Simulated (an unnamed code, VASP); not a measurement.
# One calculation of WS, two programs

The input INCAR:

```
  ALGO = Normal
  EDIFF = 1E-7
  EDIFFG = -0.01
  ENCUT = 600
  GGA = PS
  IBRION = 2
  ISIF = 3
  ISMEAR = 0
  LASPH = True
  LCHARG = False
  LREAL = False
  LWAVE = False
  NELM = 60
  NSW = 100
  PREC = Accurate
  SIGMA = 0.1
```

KPOINTS

```
k-points
0
Gamma
  14 14 14
```

File POSCAR:

```
WS
1.0
    0.0000000000      2.6425652740      2.6425652740
    2.6425652740      0.0000000000      2.6425652740
    2.6425652740      2.6425652740      0.0000000000
W S
1 1
Direct
    0.0000000000      0.0000000000      0.0000000000
    0.2500000000      0.2500000000      0.2500000000
```

Input for the unnamed code:

```yaml
crystal:
  lattice:
    - [0.0, 2.642565274, 2.642565274]
    - [2.642565274, 0.0, 2.642565274]
    - [2.642565274, 2.642565274, 0.0]
  atoms:
    - { symbol: W, position: [0.0, 0.0, 0.0] }
    - { symbol: S, position: [0.25, 0.25, 0.25] }
basis:
  ecutwfc: 420
kpoints:
  mp_grid: { grid: [14, 14, 14] }
hamiltonian:
  xc: pbesol
scf:
  occupations: { method: gaussian, width: 0.1 }
output:
  forces: true
  stress: true
  eigenvalues: true
relax:
  adjacent_minimum: "off"
  f_tol: 0.01
  max_steps: 80
  cell: { stress_tol: 0.05 }
```

Alike in both runs: task relaxation of cell and atoms; functional PBEsol; k mesh 14 × 14 × 14; occupations gaussian, width 0.1 eV; no spin polarisation.

|  | VASP | unnamed code |
| --- | --- | --- |
| version | VASP 6.6.1 | unnamed code |
| potentials or method | VASP PAW PBE potentials, release 64 (W_sv, S) | scalar-relativistic, plane waves, PAW |
| plane-wave cutoff (eV) | 600 | 420 |
| valence electrons in the cell | 20 | 20 |

|  | VASP | unnamed code | unnamed code less VASP |
| --- | --- | --- | --- |
| gap on the k mesh at the Fermi level, each at its own relaxed structure (eV) | none | none | - |
| relaxed volume (Å³/atom) | 18.45 | 18.40 | -0.057 |
| relaxed length of the cell vector where the two differ most in proportion (Å) | 3.737 | 3.733 | -0.0038 |

VASP's potentials were made for PBE, not for PBEsol. A gap of «none» marks a metal or a gap that the smearing closes.

Neither program's run includes spin-orbit coupling. Noted on VASP's run: the relaxation stopped at its first step, so nothing moved.

Time and hardware:

|  | unnamed code | VASP |
| --- | --- | --- |
| wall time | 16 s | not given |
| run on | 1 thread | 1 core |
| processor | Intel Xeon 6975P-C (Granite Rapids) | Intel Xeon 6975P-C (Granite Rapids) |
| launch command | `dft run input.yaml --threads 1 --pin off --max-ram 2560MiB --backend cpu --events-out ev --progress --plain --runs-dir out` | `mpirun -np 1 vasp_std > vasp.out` |

Each time is that of a single run on a shared host, so it is rough. The unnamed code's time covers its whole relaxation, of 4 steps. The unnamed code was a development build. These times show the scale of the cost.
